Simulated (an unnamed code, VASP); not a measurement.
# Two plane-wave programs on TaF3

Contents of INCAR:

```
SYSTEM = TaF3
  PREC = Accurate
  ENCUT = 600
  EDIFF = 1E-6
  ISMEAR = -1
  SIGMA = 0.15
  LREAL = .FALSE.
  LASPH = .TRUE.
  NELM = 120
  ALGO = Normal
  ISIF = 2
  LWAVE = .FALSE.
  LCHARG = .FALSE.
  GGA = CA
  NBANDS = 24
  GGA_COMPAT = .FALSE.
```

Contents of KPOINTS:

```
Automatic mesh
0
G
  8 8 8
  0 0 0
```

The input POSCAR:

```
TaF3
1.0
    4.1944236400      0.0000000000      0.0000000000
    0.0000000000      4.1944236400      0.0000000000
    0.0000000000      0.0000000000      4.1666460000
Ta F
1 3
Direct
    0.0000000000      0.0000000000      0.0000000000
    0.0000000000      0.5000000000      0.0000000000
    0.5000000000      0.0000000000      0.0000000000
    0.0000000000      0.0000000000      0.5000000000
```

Input for the unnamed code:

```yaml
crystal:
  lattice:
    - [4.19442364, 0.0, 0.0]
    - [0.0, 4.19442364, 0.0]
    - [0.0, 0.0, 4.166646]
  atoms:
    - { symbol: Ta, position: [0.0, 0.0, 0.0] }
    - { symbol: F, position: [0.0, 0.5, 0.0] }
    - { symbol: F, position: [0.5, 0.0, 0.0] }
    - { symbol: F, position: [0.0, 0.0, 0.5] }
basis:
  ecutwfc: 489.804952427784
kpoints:
  mp_grid:
    grid: [8, 8, 8]
hamiltonian:
  xc: lda
scf:
  occupations:
    method: fermi_dirac
    width: 0.15
output:
  stress: true
```

Alike in both runs: task single point; functional LDA; k mesh 8 × 8 × 8; occupations fermi-dirac, width 0.15 eV; no spin polarisation.

```csv
,VASP,unnamed code
version,VASP 6.6.1,unnamed code
potentials or method,"VASP PAW LDA potentials, release 64 (Ta_pv, F), cutoff 600 eV","plane waves, PAW"
valence electrons in the cell,32,34
```

The unnamed code gave:

- pressure (GPa): -10.5
- traceless stress, the component that is largest in VASP (GPa): 0.81

Task: Estimate VASP's values.

Result: Pressure (GPa): -10.4; traceless stress, the component that is largest in VASP (GPa): 0.83.

LDA's correlation is that of Perdew and Zunger in VASP and of Perdew and Wang (1992) in the unnamed code. VASP's potentials hold 32 valence electrons a cell and the unnamed code's 34, so a difference there can come from the potentials and not from the codes.

Spin-orbit coupling is off throughout.
